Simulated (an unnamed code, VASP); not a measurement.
# LiSc: VASP beside the unnamed code

```
Li Sc
1.0
     3.48652    0.00000    0.00000
     0.00000    3.48652    0.00000
     0.00000    0.00000    3.48652
Li Sc
1 1
Direct
  0.03442 0.00000 0.00000
  0.50000 0.50000 0.50000
```

Alike in both runs: task electric field gradients; functional PBE; k mesh 11 × 11 × 11; occupations fermi-dirac, width 0.05 eV; no spin polarisation.

```csv
,VASP,unnamed code
version,VASP 6.6.1,unnamed code
potentials or method,"VASP PAW PBE potentials, release 64 (Li_sv, Sc_sv)","PAW with the unnamed code's default frozen-core files, scalar-relativistic"
plane-wave cutoff (eV),520,420
valence electrons in the cell,14,14
```

```csv
,VASP,unnamed code,unnamed code less VASP
rms of the force components (eV/Å),0.194,0.193,-0.0005
size of Vzz on the site where it differs most (V/Å²),0.1,0.2,+0.01
```

Atom by atom the forces differ by 0.000 eV/Å (rms over components). The functional is the same, so the differences come from potentials, cutoffs and numerics.

Noted on VASP's run: the cutoff is under 1.25 times that of the potentials, so the pressure is a little rough.

Time and hardware:

- unnamed code: 18 s of wall time on 1 thread of an AMD EPYC (Zen 3), started by `dft run input.yaml --threads 1 --pin off --max-ram 2048MiB --backend cpu --events-out ev --progress --plain --runs-dir out`.

Each time is that of a single run on a shared host, so it is rough. A run may also have computed things that aren't shown. The unnamed code was a development build. These times show the scale of the cost.
